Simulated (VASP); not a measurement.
Input of a VASP 6.6.1 run:

Contents of INCAR:

```
SYSTEM = BeSn2S3
  ALGO = Normal
  EDIFF = 1E-7
  EDIFFG = -0.08
  ENCUT = 600
  GGA = PE
  GGA_COMPAT = .False.
  IBRION = 2
  ISIF = 3
  ISMEAR = 0
  LASPH = .True.
  LCHARG = .False.
  LREAL = .False.
  LWAVE = .False.
  NELM = 120
  NELMIN = 4
  NSW = 36
  PREC = Accurate
  SIGMA = 0.15
```

Contents of KPOINTS:

```
k-points
0
Gamma
  2 2 3
  0 0 0
```

File POSCAR:

```
BeSn2S3
1.0
    6.3590788100      0.0000000000      0.0000000000
   -3.1795394000      5.5071237900      0.0000000000
    0.0000000000      0.0000000000      3.6588976000
Be Sn S
1 2 3
Direct
    0.0000000000      0.0000000000      0.5000000000
    0.3333333300      0.6666666700      0.5000000000
    0.6666666700      0.3333333300      0.5000000000
    0.0000000000      0.5000000000      0.0000000000
    0.5000000000      0.0000000000      0.0000000000
    0.5000000000      0.5000000000      0.0000000000
```

Potentials or basis: VASP PAW PBE potentials, release 64 (Be, Sn_d, S).

Launch:

```bash
$ cat potpaw_PBE.64/Be/POTCAR potpaw_PBE.64/Sn_d/POTCAR potpaw_PBE.64/S/POTCAR > POTCAR
$ mpirun -np 1 vasp_std > vasp.out
```

(1) What does it give for the relaxed cell?

(2) What does it give for the band gap on the k mesh?

(3) Estimate the space group after relaxing (to 0.1 Å).

Answers

(1) a = 7.143 Å, b = 7.143 Å, c = 3.576 Å, α = 90.00°, β = 90.00°, γ = 120.00°.

(2) 0.16 eV.

(3) P6/mmm (No. 191).

Caveat: the k points lie up to 0.59 Å⁻¹ apart in the final cell; semilocal functionals underestimate gaps, and a narrow one can read as zero; spin-orbit coupling is left out, which moves the levels of the heavy elements.

Timing: the PBE cell relaxation behind this (6 atoms in its input) took 1.7 min of wall time on one MPI rank of Intel Xeon (Emerald Rapids). The host was shared with other jobs, which can slow a run.
